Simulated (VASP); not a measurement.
# Nb2SiO (P3m1) in VASP: single point with PBE

Aim: the single point of Nb2SiO with PBE.

Everything below comes from runs of VASP 6.6.1. Logs are shortened: lines on timing, memory, paths and dates and some standing lists are left out, and cuts for length are marked.

## (1) The cell of the first run

The structure is trigonal, space group P3m1 (No. 156). The conventional cell has a = 3.404 Å, b = 3.404 Å, c = 6.757 Å, α = 90.00°, β = 90.00°, γ = 120.00°. Nb (site symmetry 3m) has 1 O at 2.22 Å and 3 Si at 2.74 Å and 3 Nb at 2.91 Å within 3.0 Å. Nb (site symmetry 3m) has 3 O at 1.97 Å and 1 Si at 2.70 Å within 2.7 Å. Si (site symmetry 3m) has 4 Nb at 2.70 to 2.74 Å and 3 O at 3.28 Å and 6 Si at 3.40 Å within 3.6 Å. O (site symmetry 3m) has 4 Nb at 1.97 to 2.22 Å within 2.6 Å.

The cell was generated, and may not be a known phase.

## (2) Single point, PBE

INCAR

```
PREC = Accurate ; ENCUT = 600
EDIFF = 1E-6 ; ISMEAR = 0
SIGMA = 0.15 ; LREAL = F
LASPH = T ; NELM = 120
ALGO = Normal ; ISIF = 2
LWAVE = F ; LCHARG = T
GGA = PE ; LELF = T
LVHAR = T ; NBANDS = 26
GGA_COMPAT = F
```

KPOINTS

```
Automatic mesh
0
Gamma
  5 5 3
```

POSCAR

```
Nb2SiO
1.0
    3.4038369308      0.0000000000      0.0000000000
   -1.7019184654      2.9478092524      0.0000000000
    0.0000000000      0.0000000000      6.7566255606
Nb Si O
2 1 1
Direct
    0.3333333333      0.6666666667      0.2211368180
    0.6666666667      0.3333333333      0.5391880595
    0.6666666667      0.3333333333      0.9384595373
    0.3333333333      0.6666666667      0.5492145652
```

Potentials or basis: VASP PAW PBE potentials, release 64 (Nb_sv, Si, O).

Launch:

```
cat potpaw_PBE.64/Nb_sv/POTCAR potpaw_PBE.64/Si/POTCAR potpaw_PBE.64/O/POTCAR > POTCAR
mpirun -np 1 vasp_std > vasp.out
```

OUTCAR:

```text
PREC = Accurate
   ENCUT = 600
   EDIFF = 1E-6
   ISMEAR = 0
   LREAL = F
   LASPH = T
   NELM = 120
   ISIF = 2
   GGA = PE

 ion  position               nearest neighbor table
   1  0.333  0.667  0.221-   4 2.22   3 2.74   3 2.74   3 2.74   2 2.91   2 2.91   2 2.91
   2  0.667  0.333  0.539-   4 1.97   4 1.97   4 1.97   3 2.70   1 2.91   1 2.91   1 2.91
   3  0.667  0.333  0.938-   2 2.70   1 2.74   1 2.74   1 2.74
   4  0.333  0.667  0.549-   2 1.97   2 1.97   2 1.97   1 2.22

  LATTYP: Found a hexagonal cell.
 ALAT       =     3.4038369308
 C/A-ratio  =     1.9850027184

  Lattice vectors:

 A1 = (   3.4038369308,   0.0000000000,   0.0000000000)
 A2 = (  -1.7019184654,   2.9478092524,   0.0000000000)
 A3 = (   0.0000000000,   0.0000000000,   6.7566255606)

Analysis of symmetry for initial positions (statically):
=====================================================================
 Subroutine PRICEL returns:
 Original cell was already a primitive cell.

 Routine SETGRP: Setting up the symmetry group for a
 hexagonal supercell.

 Subroutine GETGRP returns: Found  6 space group operations
 (whereof  6 operations were pure point group operations)
 out of a pool of 24 trial point group operations.

The static configuration has the point symmetry C_3v.

Analysis of symmetry for dynamics (positions and initial velocities):
=====================================================================
 Subroutine PRICEL returns:
 Original cell was already a primitive cell.

 Routine SETGRP: Setting up the symmetry group for a
 hexagonal supercell.

 Subroutine GETGRP returns: Found  6 space group operations
 (whereof  6 operations were pure point group operations)
 out of a pool of 24 trial point group operations.

The dynamic configuration has the point symmetry C_3v.

 Subroutine INISYM returns: Found  6 space group operations
 (whereof  6 operations are pure point group operations),
 and found     1 'primitive' translations

----------------------------------------------------------------------------------------

                                     Primitive cell

  volume of cell :      67.7950

  direct lattice vectors                    reciprocal lattice vectors
     3.403836931  0.000000000  0.000000000     0.293786107  0.169617488  0.000000000
    -1.701918465  2.947809252  0.000000000     0.000000000  0.339234976  0.000000000
     0.000000000  0.000000000  6.756625561     0.000000000  0.000000000  0.148002874

  length of vectors
     3.403836931  3.403836931  6.756625561     0.339234976  0.339234976  0.148002874

  position of ions in fractional coordinates (direct lattice)
     0.333333333  0.666666667  0.221136818
     0.666666667  0.333333333  0.539188059
     0.666666667  0.333333333  0.938459537
     0.333333333  0.666666667  0.549214565

  ion indices of the primitive-cell ions
   primitive index   ion index
                 1           1
                 2           2
                 3           3
                 4           4

----------------------------------------------------------------------------------------

 KPOINTS: Automatic mesh

Automatic generation of k-mesh.
 Grid dimensions read from file:
 generate k-points for:    5    5    3

 Generating k-lattice:

  Cartesian coordinates                     Fractional coordinates (reciprocal lattice)
     0.058757221  0.033923498  0.000000000     0.200000000 -0.000000000  0.000000000
     0.000000000  0.067846995  0.000000000     0.000000000  0.200000000  0.000000000
     0.000000000  0.000000000  0.049334291     0.000000000  0.000000000  0.333333333

  Length of vectors
     0.067846995  0.067846995  0.049334291

  Shift w.r.t. Gamma in fractional coordinates (k-lattice)
     0.000000000  0.000000000  0.000000000

 Subroutine IBZKPT returns following result:
 ===========================================

 Found     12 irreducible k-points:

 Following reciprocal coordinates:
            Coordinates               Weight
  0.000000  0.000000  0.000000      1.000000
  0.200000 -0.000000  0.000000      6.000000
  0.400000  0.000000  0.000000      6.000000
  0.200000  0.200000  0.000000      6.000000
  0.400000  0.200000  0.000000      6.000000
  0.000000  0.000000  0.333333      2.000000
  0.200000 -0.000000  0.333333      6.000000
  0.000000  0.200000  0.333333      6.000000
  0.400000  0.000000  0.333333      6.000000
  0.000000  0.400000  0.333333      6.000000
  0.200000  0.200000  0.333333     12.000000
  0.400000  0.200000  0.333333     12.000000
   k-points           NKPTS =     12   k-points in BZ     NKDIM =     12   number of bands    NBANDS=     26
   number of dos      NEDOS =    301   number of ions     NIONS =      4
   total plane-waves  NPLWV =  42336
   dimension x,y,z NGX =    28 NGY =   28 NGZ =   54
   dimension x,y,z NGXF=    56 NGYF=   56 NGZF=  108
   ions per type =               2   1   1
   NGX,Y,Z   is equivalent  to a cutoff of  13.68, 13.68, 13.29 a.u.
   NGXF,Y,Z  is equivalent  to a cutoff of  27.35, 27.35, 26.57 a.u.
 SYSTEM =  unknown system
   PREC   = accura    normal or accurate (medium, high low for compatibility)
   ISTART =      0    job   : 0-new  1-cont  2-samecut
   ICHARG =      2    charge: 1-file 2-atom 10-const
   ISPIN  =      1    spin polarized calculation?
   LNONCOLLINEAR =      F non collinear calculations
   LSORBIT =      F    spin-orbit coupling
   LASPH  =      T    aspherical Exc in radial PAW
   ENCUT  =  600.0 eV  44.10 Ry    6.64 a.u.   6.80  6.80 13.49*2*pi/ulx,y,z
   NELM   =    120;   NELMIN=  2; NELMDL= -5     # of ELM steps
   EDIFF  = 0.1E-05   stopping-criterion for ELM
   LREAL  =      F    real-space projection
   EDIFFG = 0.1E-04   stopping-criterion for IOM
   NSW    =      0    number of steps for IOM
   IBRION =     -1    ionic relax: 0-MD 1-quasi-New 2-CG
   NFREE  =      0    steps in history (QN), initial steepest desc. (CG)
   ISIF   =      2    stress and relaxation
   ISYM   =      2    0-nonsym 1-usesym 2-fastsym
   POTIM  = 0.5000    time-step for ionic-motion
   TEBEG  =    0.0;   TEEND  =   0.0 temperature during run
   PSTRESS=    0.0 pullay stress
   NELECT =      36.0000    total number of electrons
   NUPDOWN=      -1.0000    fix difference up-down
   EMIN   =  10.00;   EMAX   =-10.00  energy-range for DOS
   EFERMI =   0.00;   METHOD = LEGACY
   ISMEAR =     0;   SIGMA  =   0.15  broadening in eV -4-tet -1-fermi 0-gaus
   EFERMI_NEDOS =   21; number of points for ismear=-14 and -15
   IALGO  =     38    algorithm
   IMIX   =      4    mixing-type and parameters
     AMIX     =   0.40;   BMIX     =  1.00
     AMIX_MAG =   1.60;   BMIX_MAG =  1.00
  volume/ion in A,a.u.               =      16.95       114.38
  Fermi-wavevector in a.u.,A,eV,Ry     =   1.325693  2.505197 23.911726  1.757462
  Thomas-Fermi vector in A             =   2.455135
   LORBIT       =      0    0 simple, 1 ext, 2 COOP (PROOUT), +10 PAW based schemes
   GGA     = PE    functional components
   LHFCALC =     F    Hartree Fock is set to
   AEXX    =    0.0000 exact exchange contribution
   IVDW    =     0    specifies the selected vdW correction
   LEPSILON=     F    determine dielectric tensor
   LRPA    =     F    only Hartree local field effects (RPA)
 non-spin polarized calculation
 Gauss-broadening in eV      SIGMA  =   0.15
  energy-cutoff  :      600.00
  volume of cell :       67.80
 maximum number of plane-waves:      2282
 NGX is ok and might be reduce to    28
   NGX = 13   NGY = 13   NGZ = 27

 number of electron      36.0000001 magnetization

 Free energy of the ion-electron system (eV)
  ---------------------------------------------------
  ext. energy  EPLUGINS =         0.00000000
  ---------------------------------------------------
  free energy    TOTEN  =       -33.50477822 eV

  energy without entropy =      -33.48037317  energy(sigma->0) =      -33.49257569

 E-fermi :   8.3316     XC(G=0): -11.1337

 val. band max:        8.2302670151   @ k =   0.0000   0.2000   0.3333
 cond. band min:       8.3514898118   @ k =   0.2000   0.2000   0.3333
 fundamental gap:      0.1212227967
 Fermi energy:         8.3315947248

 k-point     1 :       0.0000    0.0000    0.0000
  band No.  band energies     occupation
      1     -47.1588      2.00000
      2     -46.4183      2.00000
      3     -23.4020      2.00000
      4     -23.4020      2.00000
      5     -23.0898      2.00000
      6     -22.4336      2.00000
[... 18 lines left out ...]
     25      13.9869      0.00000
     26      14.2461      0.00000

 k-point     2 :       0.2000   -0.0000    0.0000
  band No.  band energies     occupation
      1     -47.1429      2.00000
      2     -46.4119      2.00000
      3     -23.6822      2.00000
      4     -23.4441      2.00000
      5     -23.0357      2.00000
      6     -22.4654      2.00000
[... 18 lines left out ...]
     25      12.8369      0.00000
     26      13.1085      0.00000

 k-point     3 :       0.4000    0.0000    0.0000
  band No.  band energies     occupation
      1     -47.1169      2.00000
      2     -46.4015      2.00000
      3     -24.0676      2.00000
      4     -23.5113      2.00000
      5     -22.9828      2.00000
      6     -22.5161      2.00000
[... 18 lines left out ...]
     25      12.2346      0.00000
     26      12.8899      0.00000

 k-point     4 :       0.2000    0.2000    0.0000
  band No.  band energies     occupation
      1     -47.1219      2.00000
      2     -46.4034      2.00000
      3     -23.9595      2.00000
      4     -23.5446      2.00000
      5     -22.9847      2.00000
      6     -22.5052      2.00000
[... 18 lines left out ...]
     25      12.3579      0.00000
     26      12.4777      0.00000
[... 148 lines left out ...]
      1     -47.1169      2.00000
      2     -46.4015      2.00000
      3     -24.0678      2.00000
      4     -23.5112      2.00000
      5     -22.9831      2.00000
      6     -22.5157      2.00000
[... 18 lines left out ...]
     25      13.0862      0.00000
     26      13.6544      0.00000

 k-point    11 :       0.2000    0.2000    0.3333
  band No.  band energies     occupation
      1     -47.1219      2.00000
      2     -46.4034      2.00000
      3     -23.9597      2.00000
      4     -23.5445      2.00000
      5     -22.9845      2.00000
      6     -22.5053      2.00000
[... 18 lines left out ...]
     25      12.4550      0.00000
     26      12.9702      0.00000

 k-point    12 :       0.4000    0.2000    0.3333
  band No.  band energies     occupation
      1     -47.1088      2.00000
      2     -46.3983      2.00000
      3     -24.1021      2.00000
      4     -23.6233      2.00000
      5     -22.9604      2.00000
      6     -22.5006      2.00000
[... 18 lines left out ...]
     25      12.3177      0.00000
     26      13.6535      0.00000

------------------------ aborting loop because EDIFF is reached ----------------------------------------

  FORCE on cell =-STRESS in cart. coord.  units (eV):
  Direction    XX          YY          ZZ          XY          YZ          ZX
  --------------------------------------------------------------------------------------
  -------------------------------------------------------------------------------------
  Total       -0.1772182     -0.1772182     -0.2887297      0.0000000      0.0000000      0.0000000
  in kB       -4.1881367     -4.1881367     -6.8234505      0.0000000      0.0000000      0.0000000
  external PRESSURE =      -5.0665747 kB  Pullay stress =       0.0000000 kB

 VOLUME and BASIS-vectors are now :
 -----------------------------------------------------------------------------
  energy-cutoff  :      600.00
  volume of cell :       67.80
      direct lattice vectors                 reciprocal lattice vectors
     3.403836931  0.000000000  0.000000000     0.293786107  0.169617488  0.000000000
    -1.701918465  2.947809252  0.000000000     0.000000000  0.339234976  0.000000000
     0.000000000  0.000000000  6.756625561     0.000000000  0.000000000  0.148002874

 POSITION                                       TOTAL-FORCE (eV/Angst)
 -----------------------------------------------------------------------------------
     -0.00000      1.96521      1.49414        -0.000000      0.000000      0.005166
      1.70192      0.98260      3.64309        -0.000000      0.000000     -0.055407
      1.70192      0.98260      6.34082         0.000000     -0.000000      0.028985
     -0.00000      1.96521      3.71084         0.000000      0.000000      0.021256
 -----------------------------------------------------------------------------------
    total drift:                                0.000001     -0.000000      0.000428

  FREE ENERGIE OF THE ION-ELECTRON SYSTEM (eV)
  ---------------------------------------------------
  free  energy   TOTEN  =       -33.5047782161 eV

  energy  without entropy=      -33.4803731686  energy(sigma->0) =      -33.49257569
```

It took 37 s on 1 thread of Intel Xeon 8481C, shared host; peak memory 0.2 GiB.

Results:

| Item | Value |
| --- | --- |
| Free energy | -33.5048 eV |
| Pressure | -0.5 GPa |
| Largest force | 0.055 eV/Å |
| Band gap on the k mesh | zero (bands 18 and 19 overlap by 0.87 eV) |

Forces in eV/Å, atoms in the order of the input:
```
Nb   0.000  0.000  0.005
Nb   0.000  0.000 -0.055
Si   0.000  0.000  0.029
O    0.000  0.000  0.021
```

Stress tensor (GPa, compression positive):
```
-0.42  0.00  0.00
 0.00 -0.42  0.00
 0.00  0.00 -0.68
```

Levels at points of the mesh, in eV from the Fermi level:
```
           k point  band 14  band 15  band 16  band 17  band 18  band 19  band 20  band 21  band 22  band 23
(0.00, 0.00, 0.00)    -3.35    -1.55    -0.44    -0.44     0.51     0.51     1.26     2.53     2.53     2.97
```

Caveat: the k points lie up to 0.43 Å⁻¹ apart, too coarse for converged energies and pressures of a metal.

The gap in the log of VASP goes by the Fermi energy; the results here count the filled bands.